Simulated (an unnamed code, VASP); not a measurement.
# Two plane-wave programs on Ba3OsPd

```xyz
5
Lattice="4.9385 0.0000 0.0000 0.0000 4.9385 0.0000 0.0000 0.0000 4.9609" Properties=species:S:1:pos:R:3 pbc="T T T"
Ba    2.4692    2.4692    0.0000
Ba    2.4692    0.0000    2.4805
Ba    0.0000    2.4692    2.4805
Pd    2.4692    2.4692    2.4805
Os    0.0000    0.0000    0.0000
```

Alike in both runs: task relaxation of cell and atoms; functional PBE; k mesh 4 × 4 × 4; occupations gaussian, width 0.1 eV; no spin polarisation.

```csv
,VASP,unnamed code
version,VASP 6.6.1,unnamed code
potentials or method,"VASP PAW PBE potentials, release 64 (Ba_sv, Pd, Os), cutoff 600 eV","scalar-relativistic, plane waves, PAW"
valence electrons in the cell,48,64
```

The unnamed code gave:

| Quantity | Value |
| --- | --- |
| gap on the k mesh at the Fermi level, each at its own relaxed structure (eV) | none |
| relaxed volume (Å³/atom) | 39.82 |
| relaxed length of the cell vector where the two differ most in proportion (Å) | 5.840 |

Problem. Estimate VASP's values.

Solution. gap on the k mesh at the Fermi level, each at its own relaxed structure (eV): none; relaxed volume (Å³/atom): 40.86; relaxed length of the cell vector where the two differ most in proportion (Å): 5.892.

A gap of «none» marks a metal or a gap that the smearing closes. VASP's potentials hold 48 valence electrons a cell and the unnamed code's 64, so a difference there can come from the potentials and not from the codes.

Spin-orbit coupling is off throughout. Noted on VASP's run: the volume moved by over 15 %.

Run times:

- unnamed code: 76 s of wall time on 1 thread of an Arm Neoverse V1, started by `dft run input.yaml --threads 1 --pin off --max-ram 2560MiB --backend cpu --events-out ev --progress --plain --runs-dir out`.

Each run was timed once on a host shared with other jobs, which can slow it. The unnamed code's time covers its whole relaxation, of 9 steps. The unnamed code was a development build. These times show the scale of the cost.
